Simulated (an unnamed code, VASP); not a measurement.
## RbMgSbO3: VASP beside the unnamed code

```xyz
6
Lattice="3.0915 1.7849 4.0187 -3.0915 1.7849 4.0187 0.0000 -3.5697 4.0187" Properties=species:S:1:pos:R:3 pbc="T T T"
Rb    0.0000    0.0000   10.5850
Mg   -0.0235   -0.0235    4.0023
Sb    0.0000    0.0000    6.9381
O     0.0000   -1.6824    7.8567
O     1.4570    0.8412    7.8567
O    -1.4570    0.8412    7.8567
```

Alike in both runs: task single point; functional r2SCAN; k mesh 6 × 6 × 6; occupations gaussian, width 0.05 eV; no spin polarisation.

```csv
,VASP,unnamed code
version,VASP 6.6.1,unnamed code
potentials or method,"VASP PAW PBE potentials, release 64 (Rb_sv, Mg, Sb, O)","scalar-relativistic, plane waves, PAW"
plane-wave cutoff (eV),660,500
valence electrons in the cell,34,52
```

```csv
,VASP,unnamed code,unnamed code less VASP
gap on the k mesh at the Fermi level (eV),3.58,3.59,+0.014
least direct gap on the mesh (eV),3.58,3.59,+0.014
pressure (GPa),0.1,0.0,-0.07
"traceless stress, the component that is largest in VASP (GPa)",0.40,0.37,-0.025
rms of the force components (eV/Å),0.184,0.167,-0.0177
```

VASP's potentials were made for PBE, not for r2SCAN. Atom by atom the forces differ by 0.075 eV/Å (rms over components). VASP's potentials hold 34 valence electrons a cell and the unnamed code's 52, so a difference there can come from the potentials and not from the codes.

Neither program's run includes spin-orbit coupling.

Time and hardware:

- unnamed code: 107 s of wall time on 1 thread of an Arm Neoverse V1, started by `dft run input.yaml --threads 1 --pin off --max-ram 2560MiB --backend cpu --events-out ev --progress --plain --runs-dir out`.

Each run was timed once on a shared host, so it is rough. A time includes anything else that the run computed. The unnamed code was a development build. These times show the scale of the cost.
